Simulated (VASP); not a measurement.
A run of VASP 6.6.1 is set up as follows.

Contents of POSCAR:

```
Ba
1.0
    1.8963500000     -3.5405000000      0.0000000000
    1.8963500000      3.5405000000      0.0000000000
    0.0000000000      0.0000000000      5.5290000000
Ba
1
Direct
    0.0000000000      0.0000000000      0.0000000000
```

File INCAR.step1:

```
  PREC = Accurate
  ENCUT = 520
  ISMEAR = 0
  SIGMA = 0.15
  LREAL = False
  LASPH = True
  NELM = 100
  NBANDS = 11
  GGA = PE
  ALGO = Normal
  EDIFF = 1E-4
  LWAVE = True
  LCHARG = False
```

Contents of INCAR.step2:

```
  PREC = Accurate
  ENCUT = 520
  EDIFF = 1E-7
  ISMEAR = 0
  SIGMA = 0.15
  LREAL = False
  LASPH = True
  NELM = 100
  ALGO = Normal
  ISIF = 2
  LWAVE = False
  LCHARG = True
  METAGGA = R2SCAN
  LMIXTAU = True
  LELF = True
  LVHAR = True
  NBANDS = 11
  ISTART = 1
```

Contents of KPOINTS:

```
Automatic mesh
0
Gamma
  14 14 8
```

Potentials or basis: VASP PAW PBE potentials, release 64 (Ba_sv).

Launch:

```bash
$ cat potpaw_PBE.64/Ba_sv/POTCAR > POTCAR
$ cp INCAR.step1 INCAR
$ mpirun -np 1 vasp_std > vasp.out
$ cp INCAR.step2 INCAR
$ mpirun -np 1 vasp_std > vasp.out
```

(1) Estimate the pressure.

(2) What does it give for the band gap on the k mesh?

Results:

(1) 1.0 GPa.

(2) zero (bands 5 and 6 overlap by 1.31 eV).

Caveat: the cell differs from its parent crystal (strain -0.030 along x and y, -0.030 along z); the stress differs along the axes, from -3 to 4 GPa; the PAW data sets were made with another functional, which shifts forces and pressure a little; spin-orbit coupling is left out, which moves the levels of the heavy elements.

Timing: the r2SCAN single point behind this needed 11 min of wall time on one MPI rank of Intel Xeon 6975P-C (Granite Rapids). The host was shared with other jobs.
